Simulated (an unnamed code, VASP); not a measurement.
LuTa2 in VASP and in the unnamed code

```
Lu Ta
1.0
     4.80830    0.00000    0.00000
    -2.40415    4.16411    0.00000
     0.00000    0.00000    5.86378
Lu Ta
2 4
Direct
  0.33333 0.66667 0.25000
  0.66667 0.33333 0.75000
  0.33333 0.66667 0.75000
  0.66667 0.33333 0.25000
  0.00000 0.00000 0.00000
  0.00000 0.00000 0.50000
```

Change from the starting cell: species swapped into the Ti2Ga type (P6_3/mmc, No. 194).

Alike in both runs: task single point; functional PBE; k mesh 6 × 6 × 4; occupations gaussian, width 0.1 eV; no spin polarisation.

```csv
,VASP,unnamed code
version,VASP 6.6.1,unnamed code
potentials or method,"VASP PAW PBE potentials, release 64 (Lu, Ta_pv)","scalar-relativistic, plane waves, PAW"
plane-wave cutoff (eV),520,420
valence electrons in the cell,94,102
```

```tsv
	VASP	unnamed code	unnamed code less VASP
gap on the k mesh at the Fermi level (eV)	none	none	-
pressure (GPa)	6.9	6.6	-0.30
traceless stress, the component that is largest in VASP (GPa)	-3.76	-3.67	+0.084
```

A gap of «none» marks a metal or a gap that the smearing closes. VASP's potentials hold 94 valence electrons a cell and the unnamed code's 102, so a difference there can come from the potentials and not from the codes.

Neither program's run includes spin-orbit coupling.

Cost of the runs:

|  | VASP | unnamed code |
| --- | --- | --- |
| wall time | not given | 8.9 s |
| run on | 1 core | 1 thread |
| processor | Intel Xeon 6975P-C (Granite Rapids) | Arm Neoverse V2 |
| launch command | `mpirun -np 1 vasp_std > vasp.out` | `dft run input.yaml --threads 1 --pin off --max-ram 2560MiB --backend cpu --events-out ev --progress --plain --runs-dir out` |

Each run was timed once on a shared host, so it is rough. A run may also have computed things that aren't shown. The unnamed code was a development build. These times show the scale of the cost.
